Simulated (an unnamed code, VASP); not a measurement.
**BAs: VASP beside the unnamed code**

INCAR

```
PREC = Accurate
ENCUT = 420
EDIFF = 1E-8
ISMEAR = -1
SIGMA = 0.03
LREAL = F
LASPH = T
NELM = 120
ALGO = Normal
ISIF = 2
LWAVE = F
LCHARG = F
GGA = PE
LEFG = T
NBANDS = 11
GGA_COMPAT = F
```

File KPOINTS:

```
regular mesh
0
Gamma
  15 15 15
```

Contents of POSCAR:

```
BAs
1.0
    0.0716550000      2.4243275000      2.4243275000
    2.4243275000      0.0716550000      2.4243275000
    2.4243275000      2.4243275000      0.0716550000
B As
1 1
Direct
    0.0000000000      0.0000000000      0.0000000000
    0.7500000000      0.7500000000      0.7500000000
```

Input for the unnamed code:

```yaml
crystal:
  lattice:
    - [0.071655, 2.4243275, 2.4243275]
    - [2.4243275, 0.071655, 2.4243275]
    - [2.4243275, 2.4243275, 0.071655]
  atoms:
    - { symbol: B, position: [0.0, 0.0, 0.0] }
    - { symbol: As, position: [0.75, 0.75, 0.75] }
kpoints:
  mp_grid: { grid: [15, 15, 15] }
scf:
  occupations: { method: fermi_dirac, width: 0.03 }
hamiltonian:
  xc: pbe
  pseudopotentials: { kind: paw }
output:
  forces: true
  stress: true
  eigenvalues: true
  efg: { contact_densities: true }
```

Change from the starting cell: equal xy, yz and zx shear strains of +3 %, PAW files.

Alike in both runs: task electric field gradients; functional PBE; k mesh 15 × 15 × 15; occupations fermi-dirac, width 0.03 eV; no spin polarisation.

|  | VASP | unnamed code |
| --- | --- | --- |
| version | VASP 6.6.1 | unnamed code |
| potentials or method | VASP PAW PBE potentials, release 64 (B, As) | PAW with the unnamed code's default frozen-core files, scalar-relativistic |
| plane-wave cutoff (eV) | 420 | 420 |
| valence electrons in the cell | 8 | 18 |

```csv
,VASP,unnamed code,unnamed code less VASP
rms of the force components (eV/Å),0.183,0.174,-0.0092
size of Vzz on the site where it differs most (V/Å²),35.2,34.6,-0.66
```

Atom by atom the forces differ by 0.009 eV/Å (rms over components). VASP's potentials hold 8 valence electrons a cell and the unnamed code's 18, so a difference there can come from the potentials and not from the codes.

Cost of the runs:

|  | VASP | unnamed code |
| --- | --- | --- |
| wall time | not given | 8.4 s |
| run on | 1 core | 1 thread |
| processor | AMD EPYC 9R45 (Zen 5) | Intel Xeon Platinum 8488C (Sapphire Rapids) |
| launch command | `mpirun -np 1 vasp_std > vasp.out` | `dft run input.yaml --threads 1 --pin off --max-ram 3072MiB --backend cpu --events-out ev --progress --plain --runs-dir out` |

Each time is that of a single run on a shared host, so it is rough. A run may also have computed things that aren't shown. The unnamed code was a development build.
